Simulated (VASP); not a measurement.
# Si4Mo2C in VASP: relaxation of the atoms with PBE

Aim: the relaxation of the atoms of Si4Mo2C with PBE.

Everything below comes from runs of VASP 6.6.1. Logs are shortened: lines on timing, memory, paths and dates and some standing lists are left out, and cuts for length are marked.

## (1) The cell of the first run

The cell holds a slab with vacuum, 7 atoms: a = 3.217 Å, b = 3.217 Å, c = 21.879 Å, α = 90.00°, β = 90.00°, γ = 90.00°.

## (2) Relaxation of the atoms, PBE

INCAR reads:

```
SYSTEM = Si4Mo2C
PREC = Accurate
ENCUT = 520
EDIFF = 1E-6
ISMEAR = 0
SIGMA = 0.1
LREAL = .FALSE.
LASPH = .TRUE.
NELM = 100
ALGO = Normal
ISIF = 2
LWAVE = .FALSE.
LCHARG = .FALSE.
LDIPOL = .TRUE.
IDIPOL = 3
DIPOL = 0.5 0.5 0.356
GGA = PE
IBRION = 2
NSW = 36
EDIFFG = -0.025
```

KPOINTS reads:

```
Automatic mesh
0
G
  8 8 1
  0 0 0
```

POSCAR reads:

```
Si4Mo2C
1.0
    3.2169717285      0.0000000000      0.0000000000
    0.0000000000      3.2169717285      0.0000000000
    0.0000000000      0.0000000000     21.8787970046
Si Mo C
4 2 1
Selective dynamics
Direct
    0.0000000000      0.0000000000      0.1828254085  F F F
    0.0000000000      0.0000000000      0.3015081460  F F F
    0.5000000000      0.5000000000      0.3593659936  F F F
    0.5000000000      0.5000000000      0.4743769505  F F F
    0.5000000000      0.5000000000      0.2421667772  F F F
    0.0000000000      0.0000000000      0.4192862006  F F F
    1.0000000000      1.0000000000      0.5101481210  F F T
```

Potentials or basis: VASP PAW PBE potentials, release 64 (Si, Mo_sv, C).

Command:

```console
$ cat potpaw_PBE.64/Si/POTCAR potpaw_PBE.64/Mo_sv/POTCAR potpaw_PBE.64/C/POTCAR > POTCAR
$ mpirun -np 1 vasp_std > vasp.out
```

OUTCAR:

```text
SYSTEM = Si4Mo2C
   PREC = Accurate
   ENCUT = 520
   EDIFF = 1E-6
   ISMEAR = 0
   LREAL = .FALSE.
   LASPH = .TRUE.
   NELM = 100
   ISIF = 2
   GGA = PE
   IBRION = 2
   NSW = 36
   EDIFFG = -0.025

 ion  position               nearest neighbor table
   1  0.000  0.000  0.183-   2 2.60   5 2.62   5 2.62   5 2.62   5 2.62
   2  0.000  0.000  0.302-   6 2.58   1 2.60   3 2.60   3 2.60   3 2.60   3 2.60   5 2.62   5 2.62
                             5 2.62   5 2.62
   3  0.500  0.500  0.359-   4 2.52   5 2.56   2 2.60   2 2.60   2 2.60   2 2.60   6 2.63   6 2.63
                             6 2.63   6 2.63
   4  0.500  0.500  0.474-   7 2.41   7 2.41   7 2.41   7 2.41   3 2.52   6 2.57   6 2.57   6 2.57
                             6 2.57
   5  0.500  0.500  0.242-   3 2.56   1 2.62   1 2.62   1 2.62   1 2.62   2 2.62   2 2.62   2 2.62
                             2 2.62
   6  0.000  0.000  0.419-   7 1.99   4 2.57   4 2.57   4 2.57   4 2.57   2 2.58   3 2.63   3 2.63
                             3 2.63   3 2.63
   7  0.000  0.000  0.510-   6 1.99   4 2.41   4 2.41   4 2.41   4 2.41

  LATTYP: Found a simple tetragonal cell.
 ALAT       =     3.2169717285
 C/A-ratio  =     6.8010535532

  Lattice vectors:

 A1 = (   3.2169717285,   0.0000000000,   0.0000000000)
 A2 = (   0.0000000000,   3.2169717285,   0.0000000000)
 A3 = (   0.0000000000,   0.0000000000,  21.8787970046)

Analysis of symmetry for initial positions (statically):
=====================================================================
 Subroutine PRICEL returns:
 Original cell was already a primitive cell.

 Routine SETGRP: Setting up the symmetry group for a
 simple tetragonal supercell.

 Subroutine GETGRP returns: Found  8 space group operations
 (whereof  8 operations were pure point group operations)
 out of a pool of 16 trial point group operations.

The static configuration has the point symmetry C_4v.

Analysis of symmetry for dynamics (positions and initial velocities):
=====================================================================
 Subroutine PRICEL returns:
 Original cell was already a primitive cell.

 Routine SETGRP: Setting up the symmetry group for a
 simple tetragonal supercell.

 Subroutine GETGRP returns: Found  8 space group operations
 (whereof  8 operations were pure point group operations)
 out of a pool of 16 trial point group operations.

The dynamic configuration has the point symmetry C_4v.

Analysis of constrained symmetry for selective dynamics:
=====================================================================
 Subroutine PRICEL returns:
 Original cell was already a primitive cell.

 Routine SETGRP: Setting up the symmetry group for a
 simple tetragonal supercell.

 Subroutine GETGRP returns: Found  8 space group operations
 (whereof  8 operations were pure point group operations)
 out of a pool of 16 trial point group operations.

The constrained configuration has the point symmetry C_4v.

 Subroutine INISYM returns: Found  8 space group operations
 (whereof  8 operations are pure point group operations),
 and found     1 'primitive' translations

----------------------------------------------------------------------------------------

                                     Primitive cell

  volume of cell :     226.4216

  direct lattice vectors                    reciprocal lattice vectors
     3.216971728  0.000000000  0.000000000     0.310851349  0.000000000  0.000000000
     0.000000000  3.216971728  0.000000000     0.000000000  0.310851349  0.000000000
     0.000000000  0.000000000 21.878797005     0.000000000  0.000000000  0.045706352

  length of vectors
     3.216971728  3.216971728 21.878797005     0.310851349  0.310851349  0.045706352

  position of ions in fractional coordinates (direct lattice)
     0.000000000  0.000000000  0.182825409
     0.000000000  0.000000000  0.301508146
     0.500000000  0.500000000  0.359365994
     0.500000000  0.500000000  0.474376951
     0.500000000  0.500000000  0.242166777
     0.000000000  0.000000000  0.419286201
[... 25 lines left out ...]
     0.000000000  0.000000000  0.045706352     0.000000000  0.000000000  1.000000000

  Length of vectors
     0.038856419  0.038856419  0.045706352

  Shift w.r.t. Gamma in fractional coordinates (k-lattice)
     0.000000000  0.000000000  0.000000000

 Subroutine IBZKPT returns following result:
 ===========================================

 Found     15 irreducible k-points:

 Following reciprocal coordinates:
            Coordinates               Weight
  0.000000  0.000000  0.000000      1.000000
  0.125000  0.000000  0.000000      4.000000
  0.250000  0.000000  0.000000      4.000000
  0.375000  0.000000  0.000000      4.000000
  0.500000  0.000000  0.000000      2.000000
  0.125000  0.125000  0.000000      4.000000
  0.250000  0.125000  0.000000      8.000000
  0.375000  0.125000  0.000000      8.000000
  0.500000  0.125000  0.000000      4.000000
  0.250000  0.250000  0.000000      4.000000
  0.375000  0.250000  0.000000      8.000000
  0.500000  0.250000  0.000000      4.000000
  0.375000  0.375000  0.000000      4.000000
  0.500000  0.375000  0.000000      4.000000
  0.500000  0.500000  0.000000      1.000000
   k-points           NKPTS =     15   k-points in BZ     NKDIM =     15   number of bands    NBANDS=     28
   number of dos      NEDOS =    301   number of ions     NIONS =      7
   total plane-waves  NPLWV =  96768
   dimension x,y,z NGX =    24 NGY =   24 NGZ =  168
   dimension x,y,z NGXF=    48 NGYF=   48 NGZF=  336
   ions per type =               4   2   1
   NGX,Y,Z   is equivalent  to a cutoff of  12.40, 12.40, 12.77 a.u.
   NGXF,Y,Z  is equivalent  to a cutoff of  24.81, 24.81, 25.53 a.u.
 SYSTEM =  Si4Mo2C
   PREC   = accura    normal or accurate (medium, high low for compatibility)
   ISTART =      0    job   : 0-new  1-cont  2-samecut
   ICHARG =      2    charge: 1-file 2-atom 10-const
   ISPIN  =      1    spin polarized calculation?
   LNONCOLLINEAR =      F non collinear calculations
   LSORBIT =      F    spin-orbit coupling
   LASPH  =      T    aspherical Exc in radial PAW
   ENCUT  =  520.0 eV  38.22 Ry    6.18 a.u.   5.98  5.98 40.68*2*pi/ulx,y,z
   NELM   =    100;   NELMIN=  2; NELMDL= -5     # of ELM steps
   EDIFF  = 0.1E-05   stopping-criterion for ELM
   LREAL  =      F    real-space projection
   EDIFFG = -.3E-01   stopping-criterion for IOM
   NSW    =     36    number of steps for IOM
   IBRION =      2    ionic relax: 0-MD 1-quasi-New 2-CG
   NFREE  =      1    steps in history (QN), initial steepest desc. (CG)
   ISIF   =      2    stress and relaxation
   ISYM   =      2    0-nonsym 1-usesym 2-fastsym
   POTIM  = 0.5000    time-step for ionic-motion
   TEBEG  =    0.0;   TEEND  =   0.0 temperature during run
   PSTRESS=    0.0 pullay stress
   NELECT =      48.0000    total number of electrons
   NUPDOWN=      -1.0000    fix difference up-down
   EMIN   =  10.00;   EMAX   =-10.00  energy-range for DOS
   EFERMI =   0.00;   METHOD = LEGACY
   ISMEAR =     0;   SIGMA  =   0.10  broadening in eV -4-tet -1-fermi 0-gaus
   EFERMI_NEDOS =   21; number of points for ismear=-14 and -15
   IALGO  =     38    algorithm
   IMIX   =      4    mixing-type and parameters
     AMIX     =   0.40;   BMIX     =  1.00
     AMIX_MAG =   1.60;   BMIX_MAG =  1.00
  volume/ion in A,a.u.               =      32.35       218.28
  Fermi-wavevector in a.u.,A,eV,Ry     =   0.976149  1.844653 12.964530  0.952866
  Thomas-Fermi vector in A             =   2.106744
   LORBIT       =      0    0 simple, 1 ext, 2 COOP (PROOUT), +10 PAW based schemes
   GGA     = PE    functional components
   LHFCALC =     F    Hartree Fock is set to
   AEXX    =    0.0000 exact exchange contribution
   IVDW    =     0    specifies the selected vdW correction
   LEPSILON=     F    determine dielectric tensor
   LRPA    =     F    only Hartree local field effects (RPA)
 conjugate gradient relaxation of ions
 non-spin polarized calculation
 Gauss-broadening in eV      SIGMA  =   0.10
  energy-cutoff  :      520.00
  volume of cell :      226.42
 maximum number of plane-waves:      6156
 NGX is ok and might be reduce to    24

 dipolmoment           0.000000      0.000000     -0.250281 electrons x Angstroem

--------------------------------------- Ionic step        1  -------------------------------------------

 number of electron      48.0000007 magnetization

 Free energy of the ion-electron system (eV)
  ---------------------------------------------------
  ext. energy  EPLUGINS =         0.00000000
  ---------------------------------------------------
  free energy    TOTEN  =       -49.28268310 eV

  energy without entropy =      -49.26092348  energy(sigma->0) =      -49.27180329

------------------------ aborting loop because EDIFF is reached ----------------------------------------

  FORCE on cell =-STRESS in cart. coord.  units (eV):
  Direction    XX          YY          ZZ          XY          YZ          ZX
  --------------------------------------------------------------------------------------
  -------------------------------------------------------------------------------------
  Total       -2.1347051     -2.1347051      6.2911577      0.0000000      0.0000000      0.0000000
  in kB      -15.1053414    -15.1053414     44.5167273      0.0000000      0.0000000      0.0000000
  external PRESSURE =       4.7686815 kB  Pullay stress =       0.0000000 kB
[... 69 lines left out ...]
--------------------------------------- Ionic step        3  -------------------------------------------

 number of electron      48.0000007 magnetization

 dipolmoment           0.000000      0.000000      0.139969 electrons x Angstroem

 Free energy of the ion-electron system (eV)
  ---------------------------------------------------
  ext. energy  EPLUGINS =         0.00000000
  ---------------------------------------------------
  free energy    TOTEN  =       -49.28327938 eV

  energy without entropy =      -49.26164552  energy(sigma->0) =      -49.27246245

 E-fermi :   1.0748     XC(G=0):  -5.6906

 val. band max:        1.0643356203   @ k =   0.1250   0.1250   0.0000
 cond. band min:       1.1064001874   @ k =   0.2500   0.2500   0.0000
 fundamental gap:      0.0420645671
 Fermi energy:         1.0748385008

 k-point     1 :       0.0000    0.0000    0.0000
  band No.  band energies     occupation
      1     -59.8323      2.00000
      2     -59.4686      2.00000
      3     -34.1217      2.00000
      4     -33.9337      2.00000
      5     -33.9337      2.00000
      6     -33.6172      2.00000
[... 454 lines left out ...]
     27       2.5121      0.00000
     28       3.0708      0.00000

------------------------ aborting loop because EDIFF is reached ----------------------------------------

 vacuum level on the upper side and lower side of the slab       (xc-potential included)         1.184        -1.204

  FORCE on cell =-STRESS in cart. coord.  units (eV):
  Direction    XX          YY          ZZ          XY          YZ          ZX
  --------------------------------------------------------------------------------------
  -------------------------------------------------------------------------------------
  Total       -2.0962807     -2.0962807      6.5961826      0.0000000      0.0000000      0.0000000
  in kB      -14.8334469    -14.8334469     46.6751072      0.0000000      0.0000000      0.0000000
  external PRESSURE =       5.6694045 kB  Pullay stress =       0.0000000 kB
[... 22 lines left out ...]
  FREE ENERGIE OF THE ION-ELECTRON SYSTEM (eV)
  ---------------------------------------------------
  free  energy   TOTEN  =       -49.2832793816 eV

  energy  without entropy=      -49.2616455196  energy(sigma->0) =      -49.27246245

 reached required accuracy - stopping structural energy minimisation

 vacuum level on the upper side and lower side of the slab         7.989         5.545
```

It took 2.7 min on 1 thread of AMD EPYC 9R45 (Zen 5), shared host; peak memory 0.33 GiB.

What came out:

| Property | Result |
| --- | --- |
| Free energy | -49.2833 eV |
| Energy gained by relaxing | 0.1 meV/atom |
| Ionic steps | 3 |
| Band gap on the k mesh | zero (bands 24 and 25 overlap by 0.25 eV) |

Step by step:
| step | energy change (eV) | largest force on free atoms (eV/Å) | pressure (GPa) |
| --- | --- | --- | --- |
| 1 | 0.0000 | 0.1260 | 0.48 |
| 2 | -0.0005 | 0.0446 | 0.53 |
| 3 | -0.0006 | 0.0009 | 0.57 |

Final structure:
```
Si Mo C
1.0
     3.21697    0.00000    0.00000
     0.00000    3.21697    0.00000
     0.00000    0.00000   21.87880
Si Mo C
4 2 1
Direct
  0.00000 0.00000 0.18283
  0.00000 0.00000 0.30151
  0.50000 0.50000 0.35937
  0.50000 0.50000 0.47438
  0.50000 0.50000 0.24217
  0.00000 0.00000 0.41929
  0.00000 0.00000 0.50972
```

The gap in the log of VASP goes by the Fermi energy; the results here count the filled bands.